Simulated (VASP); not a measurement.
# BP4 (I-43m) in VASP: further runs, part 2 of 2

VASP 6.6.1. The steps go on from the part before.

## Step 3: Single point, PBE

This run uses another cell than the first one, of 14.74 Å³/atom.

The input, INCAR:

```
ALGO     = Normal         # electronic algorithm
EDIFF    = 1E-6           # SCF threshold, eV
ENCUT    = 500            # plane-wave cutoff, eV
GGA      = PE             # functional
GGA_COMPAT= False        
ISIF     = 2              # what is computed and relaxed
ISMEAR   = 0              # smearing method
LASPH    = True           # aspherical terms in the spheres
LCHARG   = False          # write CHGCAR
LREAL    = False          # projectors in reciprocal space
LWAVE    = False          # write WAVECAR
NBANDS   = 20             # bands
NELM     = 120            # most SCF steps
PREC     = Accurate       # precision mode
SIGMA    = 0.1            # smearing width, eV
```

The input, KPOINTS:

```
k-points
0
Gamma
  4 4 4
```

The input, POSCAR:

```
BP4
1.0
   -2.6410097229      2.6410097229      2.6410097229
    2.6410097229     -2.6410097229      2.6410097229
    2.6410097229      2.6410097229     -2.6410097229
B P
1 4
Direct
    0.0000000000      0.0000000000      0.0000000000
    0.4346632849      0.4346632849      0.4346632849
    0.5653367151      0.0000000000      0.0000000000
    0.0000000000      0.0000000000      0.5653367151
    0.0000000000      0.5653367151      0.0000000000
```

Potentials or basis: VASP PAW PBE potentials, release 64 (B, P).

Started as:

```bash
$ cat potpaw_PBE.64/B/POTCAR potpaw_PBE.64/P/POTCAR > POTCAR
$ mpirun -np 1 vasp_std > vasp.out
```

OUTCAR:

```text
EDIFF = 1E-6
   ENCUT = 500
   GGA = PE
   ISIF = 2
   ISMEAR = 0
   LASPH = True
   LREAL = False
   NELM = 120
   PREC = Accurate

 ion  position               nearest neighbor table
   1  0.000  0.000  0.000-   2 1.99   3 1.99   4 1.99   5 1.99
   2  0.435  0.435  0.435-   1 1.99   5 2.69   3 2.69   4 2.69   3 2.69   4 2.69   5 2.69
   3  0.565  0.000  0.000-   1 1.99   4 2.69   5 2.69   2 2.69   2 2.69   4 2.69   5 2.69
   4  0.000  0.000  0.565-   1 1.99   5 2.69   3 2.69   2 2.69   3 2.69   5 2.69   2 2.69
   5  0.000  0.565  0.000-   1 1.99   4 2.69   3 2.69   2 2.69   3 2.69   4 2.69   2 2.69

  LATTYP: Found a body centered cubic cell.
 ALAT       =     5.2820194458

  Lattice vectors:

 A1 = (  -2.6410097229,   2.6410097229,   2.6410097229)
 A2 = (   2.6410097229,  -2.6410097229,   2.6410097229)
 A3 = (   2.6410097229,   2.6410097229,  -2.6410097229)

Analysis of symmetry for initial positions (statically):
=====================================================================
 Subroutine PRICEL returns:
 Original cell was already a primitive cell.

[... 159 lines left out ...]
 E-fermi :   7.5416     XC(G=0): -10.7815

 val. band max:        7.4075880967   @ k =   0.5000   0.0000   0.0000
 cond. band min:       7.6047818967   @ k =   0.5000   0.5000   0.2500
 fundamental gap:      0.1971938000
 Fermi energy:         7.5415610908

 k-point     1 :       0.0000    0.0000    0.0000
  band No.  band energies     occupation
      1      -7.8564      2.00000
      2      -0.7464      2.00000
      3      -0.7464      2.00000
      4      -0.7464      2.00000
      5       1.1745      2.00000
      6       1.1745      2.00000
[... 173 lines left out ...]
     19      14.3870      0.00000
     20      14.3870      0.00000

------------------------ aborting loop because EDIFF is reached ----------------------------------------

  FORCE on cell =-STRESS in cart. coord.  units (eV):
  Direction    XX          YY          ZZ          XY          YZ          ZX
  --------------------------------------------------------------------------------------
  -------------------------------------------------------------------------------------
  Total       -0.0540718     -0.0540718     -0.0540718     -0.0000000     -0.0000000     -0.0000000
  in kB       -1.1757413     -1.1757413     -1.1757413     -0.0000000     -0.0000000     -0.0000000
  external PRESSURE =      -1.1757413 kB  Pullay stress =       0.0000000 kB

 VOLUME and BASIS-vectors are now :
 -----------------------------------------------------------------------------
  energy-cutoff  :      500.00
  volume of cell :       73.68
      direct lattice vectors                 reciprocal lattice vectors
    -2.641009723  2.641009723  2.641009723     0.000000000  0.189321529  0.189321529
     2.641009723 -2.641009723  2.641009723     0.189321529  0.000000000  0.189321529
     2.641009723  2.641009723 -2.641009723     0.189321529  0.189321529  0.000000000

 POSITION                                       TOTAL-FORCE (eV/Angst)
 -----------------------------------------------------------------------------------
      0.00000      0.00000      0.00000         0.000000      0.000000     -0.000000
      1.14795      1.14795      1.14795         0.002223      0.002223      0.002223
     -1.49306      1.49306      1.49306         0.002223     -0.002223     -0.002223
      1.49306      1.49306     -1.49306        -0.002223     -0.002223      0.002223
      1.49306     -1.49306      1.49306        -0.002223      0.002223     -0.002223
 -----------------------------------------------------------------------------------
    total drift:                               -0.000001     -0.000001     -0.000002

  FREE ENERGIE OF THE ION-ELECTRON SYSTEM (eV)
  ---------------------------------------------------
  free  energy   TOTEN  =       -24.8277754756 eV

  energy  without entropy=      -24.8194040138  energy(sigma->0) =      -24.82358974
```

stdout:

```text
POSCAR found type information on POSCAR B P
 POSCAR found :  2 types and       5 ions
 scaLAPACK will be used
 LDA part: xc-table for (Slater+PW92), standard interpolation
 POSCAR, INCAR and KPOINTS ok, starting setup
 FFT: planning ... GRIDC
 FFT: planning ... GRID_SOFT
 FFT: planning ... GRID
 WAVECAR not read
 entering main loop
```

Wall time 15 s (1 thread of Intel Xeon 8481C, shared host); peak memory 0.19 GiB.

What came out:

| Property | Result |
| --- | --- |
| Free energy | -24.8278 eV |
| Pressure | -0.1 GPa |
| Largest force | 0.004 eV/Å |
| Band gap on the k mesh | zero (an odd number of electrons rules out a gap without spin polarisation) |

Forces in eV/Å, atoms in the order of the input:
```
B    0.000  0.000  0.000
P    0.002  0.002  0.002
P    0.002 -0.002 -0.002
P   -0.002 -0.002  0.002
P   -0.002  0.002 -0.002
```

Caveat: the k points lie up to 0.42 Å⁻¹ apart, too coarse for converged energies and pressures of a metal; an odd number of electrons without spin polarisation forces a metal; a magnetic or distorted state may lie lower.

## Step 4: Single point, PBE

This run uses another cell than the first one, of 22.61 Å³/atom.

The input, INCAR:

```
PREC     = Accurate       # precision mode
ENCUT    = 500            # plane-wave cutoff, eV
EDIFF    = 1E-6           # SCF threshold, eV
ISMEAR   = 0              # smearing method
SIGMA    = 0.1            # smearing width, eV
LREAL    = False          # projectors in reciprocal space
LASPH    = True           # aspherical terms in the spheres
NELM     = 120            # most SCF steps
ALGO     = Normal         # electronic algorithm
ISIF     = 2              # what is computed and relaxed
LWAVE    = False          # write WAVECAR
LCHARG   = False          # write CHGCAR
GGA      = PE             # functional
NBANDS   = 20             # bands
GGA_COMPAT= False
```

The input, KPOINTS:

```
regular mesh
0
Gamma
  4 4 4
```

The input, POSCAR:

```
BP4
1.0
   -3.0459581600      3.0459581600      3.0459581600
    3.0459581600     -3.0459581600      3.0459581600
    3.0459581600      3.0459581600     -3.0459581600
B P
1 4
Direct
    0.0000000000      0.0000000000      0.0000000000
    0.3440000100      0.3440000100      0.3440000100
    0.6559999900      0.0000000000      0.0000000000
    0.0000000000      0.0000000000      0.6559999900
    0.0000000000      0.6559999900      0.0000000000
```

Started as:

```bash
$ cat potpaw_PBE.64/B/POTCAR potpaw_PBE.64/P/POTCAR > POTCAR
$ mpirun -np 1 vasp_std > vasp.out
```

Wall time 25 s (1 thread of Intel Xeon 8481C, shared host); peak memory 0.22 GiB.

It converged, with:

| Item | Value |
| --- | --- |
| Free energy | -22.1995 eV |
| Pressure | -1.2 GPa |
| Largest force | 1.933 eV/Å |
| Band gap on the k mesh | zero (an odd number of electrons rules out a gap without spin polarisation) |

Forces in eV/Å, atoms in the order of the input:
```
B    0.000  0.000  0.000
P    1.116  1.116  1.116
P    1.116 -1.116 -1.116
P   -1.116 -1.116  1.116
P   -1.116  1.116 -1.116
```

Levels at points of the mesh, in eV from the Fermi level:
```tsv
k point	band 9	band 10	band 11	band 12	band 13	band 14	band 15	band 16
(0.00, 0.00, 0.00)	-1.03	-1.03	-1.03	-0.25	-0.25	1.61	1.61	1.61
(0.50, 0.00, 0.00)	-1.77	-1.28	-1.16	-0.62	0.51	1.00	1.50	1.66
(0.50, 0.50, 0.50)	-2.60	-2.60	-0.92	-0.92	-0.92	2.69	2.69	2.69
```

Caveat: the k points lie up to 0.36 Å⁻¹ apart, too coarse for converged energies and pressures of a metal; an odd number of electrons without spin polarisation forces a metal; a magnetic or distorted state may lie lower.

## Step 5: Summary

| cell | k mesh | gap on the mesh (eV) | pressure (GPa) | largest force (eV/Å) |
| --- | --- | --- | --- | --- |
| a = 4.538 Å, angles 109.5°, 5 atoms, atomic positions A | 6 × 6 × 6 | none | 0.1 | 0.02 |
| a = 4.574 Å, angles 109.5°, 5 atoms, atomic positions B | 4 × 4 × 4 | none | -0.1 | - |
| a = 5.276 Å, angles 109.5°, 5 atoms, atomic positions C | 4 × 4 × 4 | none | -1.2 | 1.93 |

Alike in all rows: task single point; level PBE; potentials or basis VASP PAW PBE potentials, release 64 (B, P); no spin polarisation; cutoff (eV) 500; smearing gaussian 0.1 eV.

Caveats: some runs use coarse meshes; an odd number of electrons without spin polarisation forces a metal; a magnetic or distorted state may lie lower.

Absolute energies hang on the potentials; compare differences alone.

The gap in the log of VASP goes by the Fermi energy; the results here count the filled bands.